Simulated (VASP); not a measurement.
# S (I4/mmm) in VASP: single point with PBE

Aim: the single point of S with PBE.

Program: VASP 6.6.1. These are calculated values, not measurements. Logs are shortened: lines on timing, memory, paths and dates and some standing lists are left out, and cuts for length are marked.

## 1. The cell of the first run

It takes space group I4/mmm (No. 139, tetragonal). The conventional cell has a = 2.863 Å, b = 2.863 Å, c = 3.868 Å, α = 90.00°, β = 90.00°, γ = 90.00°. S (site symmetry 4/mmm) has 12 S at 2.80 to 2.86 Å within 3.7 Å.

## 2. Single point, PBE (z stretched by -3 % at fixed volume)

Contents of INCAR:

```
SYSTEM = S
ALGO     = Normal         ! electronic algorithm
EDIFF    = 1E-6           ! SCF threshold, eV
ENCUT    = 520            ! plane-wave cutoff, eV
GGA      = PE             ! functional
ISIF     = 2              ! what is computed and relaxed
ISMEAR   = -1             ! smearing method
LASPH    = .TRUE.         ! aspherical terms in the spheres
LCHARG   = .TRUE.         ! write CHGCAR
LELF     = .TRUE.         ! ELF
LREAL    = .FALSE.        ! projectors in reciprocal space
LVHAR    = .TRUE.       
LWAVE    = .FALSE.        ! write WAVECAR
NBANDS   = 9              ! bands
NELM     = 100            ! most SCF steps
PREC     = Accurate       ! precision mode
SIGMA    = 0.03           ! smearing width, eV
```

Contents of KPOINTS:

```
k-points
0
G
  16 16 16
  0 0 0
```

Contents of POSCAR:

```
S
1.0
    0.0000000000      2.0245581233      1.9341397516
    2.0245581233      0.0000000000      1.9341397516
    2.0245581233      2.0245581233      0.0000000000
S
1
Direct
    0.0000000000      0.0000000000      0.0000000000
```

Potentials or basis: VASP PAW PBE potentials, release 64 (S).

On the command line:

```
> cat potpaw_PBE.64/S/POTCAR > POTCAR
> mpirun -np 1 vasp_std > vasp.out
```

OUTCAR:

```text
SYSTEM = S
   EDIFF = 1E-6
   ENCUT = 520
   GGA = PE
   ISIF = 2
   ISMEAR = -1
   LASPH = .TRUE.
   LREAL = .FALSE.
   NELM = 100
   PREC = Accurate

 ion  position               nearest neighbor table
   1  0.000  0.000  0.000-

  LATTYP: Found a body centered tetragonal cell.
 ALAT       =     2.8631575558
 C/A-ratio  =     1.3510536629

  Lattice vectors:

 A1 = (   0.0000000000,  -2.0245581233,  -1.9341397516)
 A2 = (   0.0000000000,   2.0245581233,  -1.9341397516)
 A3 = (   2.0245581233,   0.0000000000,   1.9341397516)

Analysis of symmetry for initial positions (statically):
=====================================================================
 Subroutine PRICEL returns:
 Original cell was already a primitive cell.

 Routine SETGRP: Setting up the symmetry group for a
 body centered tetragonal supercell.

 Subroutine GETGRP returns: Found 16 space group operations
 (whereof 16 operations were pure point group operations)
 out of a pool of 16 trial point group operations.

The static configuration has the point symmetry D_4h.

Analysis of symmetry for dynamics (positions and initial velocities):
=====================================================================
 Subroutine PRICEL returns:
 Original cell was already a primitive cell.

 Routine SETGRP: Setting up the symmetry group for a
 body centered tetragonal supercell.

 Subroutine GETGRP returns: Found 16 space group operations
 (whereof 16 operations were pure point group operations)
 out of a pool of 16 trial point group operations.

The dynamic configuration has the point symmetry D_4h.

 Subroutine INISYM returns: Found 16 space group operations
 (whereof 16 operations are pure point group operations),
 and found     1 'primitive' translations

----------------------------------------------------------------------------------------

                                     Primitive cell

  volume of cell :      15.8554

  direct lattice vectors                    reciprocal lattice vectors
     0.000000000  2.024558123  1.934139752    -0.246967471  0.246967471  0.258512861
     2.024558123  0.000000000  1.934139752     0.246967471 -0.246967471  0.258512861
     2.024558123  2.024558123  0.000000000     0.246967471  0.246967471 -0.258512861

  length of vectors
     2.799952173  2.799952173  2.863157556     0.434528207  0.434528207  0.434528207
[... 79 lines left out ...]
   EDIFF  = 0.1E-05   stopping-criterion for ELM
   LREAL  =      F    real-space projection
   EDIFFG = 0.1E-04   stopping-criterion for IOM
   NSW    =      0    number of steps for IOM
   IBRION =     -1    ionic relax: 0-MD 1-quasi-New 2-CG
   NFREE  =      0    steps in history (QN), initial steepest desc. (CG)
   ISIF   =      2    stress and relaxation
   ISYM   =      2    0-nonsym 1-usesym 2-fastsym
   POTIM  = 0.5000    time-step for ionic-motion
   TEBEG  =    0.0;   TEEND  =   0.0 temperature during run
   PSTRESS=    0.0 pullay stress
   NELECT =       6.0000    total number of electrons
   NUPDOWN=      -1.0000    fix difference up-down
   EMIN   =  10.00;   EMAX   =-10.00  energy-range for DOS
   EFERMI =   0.00;   METHOD = LEGACY
   ISMEAR =    -1;   SIGMA  =   0.03  broadening in eV -4-tet -1-fermi 0-gaus
   EFERMI_NEDOS =   21; number of points for ismear=-14 and -15
   IALGO  =     38    algorithm
   IMIX   =      4    mixing-type and parameters
     AMIX     =   0.40;   BMIX     =  1.00
     AMIX_MAG =   1.60;   BMIX_MAG =  1.00
  volume/ion in A,a.u.               =      15.86       107.00
  Fermi-wavevector in a.u.,A,eV,Ry     =   1.184129  2.237680 19.077575  1.402162
  Thomas-Fermi vector in A             =   2.320350
   LORBIT       =      0    0 simple, 1 ext, 2 COOP (PROOUT), +10 PAW based schemes
   GGA     = PE    functional components
   LHFCALC =     F    Hartree Fock is set to
   AEXX    =    0.0000 exact exchange contribution
   IVDW    =     0    specifies the selected vdW correction
   LEPSILON=     F    determine dielectric tensor
   LRPA    =     F    only Hartree local field effects (RPA)
 non-spin polarized calculation
  energy-cutoff  :      520.00
  volume of cell :       15.86
 maximum number of plane-waves:       443
 NGX is ok and might be reduce to    24
   NGX = 11   NGY = 11   NGZ = 11

 number of electron       5.9999999 magnetization

 Free energy of the ion-electron system (eV)
  ---------------------------------------------------
  ext. energy  EPLUGINS =         0.00000000
  ---------------------------------------------------
  free energy    TOTEN  =        -2.83883473 eV

  energy without entropy =       -2.83636204  energy(sigma->0) =       -2.83759838

 E-fermi :   7.4392     XC(G=0): -11.1692

 val. band max:        7.4312515579   @ k =   0.3750   0.3125   0.0625
 cond. band min:       7.4398240950   @ k =   0.5000  -0.0000   0.3125
 fundamental gap:      0.0085725370
 Fermi energy:         7.4391658964

 k-point     1 :       0.0000    0.0000    0.0000
  band No.  band energies     occupation
      1      -9.2733      2.00000
      2      10.6036      0.00000
      3      10.6036      0.00000
      4      10.6197      0.00000
      5      19.3660      0.00000
      6      19.3660      0.00000
      7      19.9656      0.00000
      8      21.7881      0.00000
      9      24.1446      0.00000
[... 265 lines left out ...]
 k-point    24 :      -0.0625    0.0625    0.0000
  band No.  band energies     occupation
      1      -9.0351      2.00000
      2       9.5825      0.00000
      3      10.0748      0.00000
      4      10.5439      0.00000
      5      19.0563      0.00000
      6      19.6190      0.00000
      7      20.4033      0.00000
      8      22.5108      0.00000
      9      23.1718      0.00000

 [... further k-points ...]

------------------------ aborting loop because EDIFF is reached ----------------------------------------

  FORCE on cell =-STRESS in cart. coord.  units (eV):
  Direction    XX          YY          ZZ          XY          YZ          ZX
  --------------------------------------------------------------------------------------
  -------------------------------------------------------------------------------------
  Total        0.0840921      0.0840921     -0.2045023      0.0000000      0.0000000      0.0000000
  in kB        8.4974310      8.4974310    -20.6647653      0.0000000      0.0000000      0.0000000
  external PRESSURE =      -1.2233011 kB  Pullay stress =       0.0000000 kB

 VOLUME and BASIS-vectors are now :
 -----------------------------------------------------------------------------
  energy-cutoff  :      520.00
  volume of cell :       15.86
      direct lattice vectors                 reciprocal lattice vectors
     0.000000000  2.024558123  1.934139752    -0.246967471  0.246967471  0.258512861
     2.024558123  0.000000000  1.934139752     0.246967471 -0.246967471  0.258512861
     2.024558123  2.024558123  0.000000000     0.246967471  0.246967471 -0.258512861

 POSITION                                       TOTAL-FORCE (eV/Angst)
 -----------------------------------------------------------------------------------
      0.00000      0.00000      0.00000         0.000000     -0.000000      0.000000
 -----------------------------------------------------------------------------------
    total drift:                               -0.000000      0.000000      0.000000

  FREE ENERGIE OF THE ION-ELECTRON SYSTEM (eV)
  ---------------------------------------------------
  free  energy   TOTEN  =        -2.8388347270 eV

  energy  without entropy=       -2.8363620350  energy(sigma->0) =       -2.83759838
```

OSZICAR:

```text
N       E                     dE             d eps       ncg     rms          rms(c)
DAV:   1     0.805898963353E+01    0.80590E+01   -0.28947E+03  6386   0.555E+02
DAV:   2    -0.260969366385E+01   -0.10669E+02   -0.10294E+02  9300   0.769E+01
DAV:   3    -0.284093628629E+01   -0.23124E+00   -0.22764E+00  7342   0.980E+00
DAV:   4    -0.284161208485E+01   -0.67580E-03   -0.67562E-03  8875   0.616E-01
DAV:   5    -0.284161304152E+01   -0.95667E-06   -0.95638E-06  7388   0.190E-02    0.770E+00
DAV:   6    -0.283909968223E+01    0.25134E-02   -0.38795E-03  6845   0.343E-01    0.459E+00
DAV:   7    -0.283889025054E+01    0.20943E-03   -0.59443E-03  6729   0.444E-01    0.137E-01
DAV:   8    -0.283883377416E+01    0.56476E-04   -0.29647E-04  6905   0.944E-02    0.183E-02
DAV:   9    -0.283883472705E+01   -0.95289E-06   -0.24413E-06  7620   0.124E-02
   1 F= -.28388347E+01 E0= -.28375984E+01  d E =-.247269E-02
```

stdout:

```text
POSCAR found type information on POSCAR S
 POSCAR found :  1 types and       1 ions
 scaLAPACK will be used
 LDA part: xc-table for (Slater+PW92), standard interpolation
 POSCAR, INCAR and KPOINTS ok, starting setup
 FFT: planning ... GRIDC
 FFT: planning ... GRID_SOFT
 FFT: planning ... GRID
 WAVECAR not read
 entering main loop
```

It took 69 s on 1 thread of AMD EPYC 7R13, shared host; peak memory 0.13 GiB.

Results:

```
Free energy            : -2.8388 eV
Pressure               : -0.1 GPa
Band gap on the k mesh : zero (bands 3 and 4 overlap by 5.91 eV)
```

Stress tensor (GPa, compression positive):
```
 0.85  0.00  0.00
 0.00  0.85  0.00
 0.00  0.00 -2.07
```

Levels at points of the mesh, in eV from the Fermi level:
| k point | band 1 | band 2 | band 3 | band 4 | band 5 | band 6 | band 7 |
| --- | --- | --- | --- | --- | --- | --- | --- |
| (0.00, 0.00, 0.00) | -16.71 | 3.16 | 3.16 | 3.18 | 11.93 | 11.93 | 12.53 |
| (0.50, 0.00, 0.00) | -12.62 | -7.40 | 1.58 | 2.16 | 9.32 | 10.87 | 11.94 |
| (0.50, 0.50, 0.00) | -10.61 | -6.15 | -1.23 | -1.23 | 4.97 | 5.64 | 21.73 |
| (0.50, 0.00, 0.50) | -11.18 | -6.54 | -0.84 | -0.42 | 5.61 | 6.04 | 21.81 |
